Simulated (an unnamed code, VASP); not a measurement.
## ZnSe in VASP and in the unnamed code

The input INCAR:

```
SYSTEM = ZnSe
PREC = Accurate
ENCUT = 400
EDIFF = 1E-6
ISMEAR = 0
SIGMA = 0.05
LREAL = .False.
LASPH = .True.
NELM = 120
ALGO = Normal
ISIF = 2
LWAVE = .False.
LCHARG = .True.
LDIPOL = .True.
IDIPOL = 3
DIPOL = 0.5 0.5 0.357
GGA = PE
IVDW = 12
LELF = .True.
LVHAR = .True.
LVACPOTAV = .True.
NBANDS = 26
GGA_COMPAT = .False.
NELMDL = -8
```

File KPOINTS:

```
Automatic mesh
0
Gamma
  9 9 1
  0 0 0
```

The input POSCAR:

```
ZnSe
1.0
    4.0653987219      0.0000000000      0.0000000000
   -2.0326993610      3.5207385697      0.0000000000
    0.0000000000      0.0000000000     18.0124953652
Zn Se
2 2
Direct
    0.3333333333      0.6666666667      0.2640526804
    0.6666666667      0.3333333333      0.4642607921
    0.6666666667      0.3333333333      0.2498265737
    1.0000000000      0.0000000000      0.4500346853
```

Input for the unnamed code:

```yaml
crystal:
  lattice:
    - [4.0653987219, 0.0, 0.0]
    - [-2.032699361, 3.5207385697, 0.0]
    - [0.0, 0.0, 18.0124953652]
  atoms:
    - { symbol: Zn, position: [0.3333333333, 0.6666666667, 0.2640526804] }
    - { symbol: Se, position: [0.6666666667, 0.3333333333, 0.2498265737] }
    - { symbol: Zn, position: [0.6666666667, 0.3333333333, 0.4642607921] }
    - { symbol: Se, position: [1.0, 0.0, 0.4500346853] }
basis:
  ecutwfc: 420
kpoints:
  mp_grid: { grid: [9, 9, 1] }
hamiltonian:
  xc: pbe
  pseudopotentials: { kind: paw, paw: { folder: soft_1 } }
  dispersion: d3bj
scf:
  occupations: { method: gaussian, width: 0.05 }
output:
  forces: true
  eigenvalues: true
efield:
  axis: 3
  dipole_correction: true
  ramp_width: 0.04
```

Alike in both runs: task single point; functional PBE; dispersion D3(BJ); k mesh 9 × 9 × 1; occupations gaussian, width 0.05 eV; no spin polarisation.

```csv
,VASP,unnamed code
version,VASP 6.6.1,unnamed code
potentials or method,"VASP PAW PBE potentials, release 64 (Zn, Se), cutoff 400 eV","scalar-relativistic, plane waves, PAW"
valence electrons in the cell,36,56
```

VASP gave:

| Quantity | Value |
| --- | --- |
| gap on the k mesh at the Fermi level (eV) | 1.57 |
| least direct gap on the mesh (eV) | 1.57 |
| rms of the force components (eV/Å) | 0.037 |

Task: Estimate the unnamed code's values.

Result: gap on the k mesh at the Fermi level (eV): 1.57; least direct gap on the mesh (eV): 1.57; rms of the force components (eV/Å): 0.039.

VASP's potentials hold 36 valence electrons a cell and the unnamed code's 56, so a difference there can come from the potentials and not from the codes.

How long it took:

|  | VASP | unnamed code |
| --- | --- | --- |
| wall time | not given | 5.9 s |
| run on | 1 core | 1 thread |
| processor | Intel Xeon 6975P-C (Granite Rapids) | Intel Xeon 6975P-C (Granite Rapids) |
| launch command | `mpirun -np 1 vasp_std > vasp.out` | `dft run input.yaml --threads 1 --pin off --max-ram 3072MiB --backend cpu --events-out ev --progress --plain --runs-dir out` |

Each run was timed once on a host shared with other jobs, which can slow it. A time includes anything else that the run computed. The unnamed code was a development build.
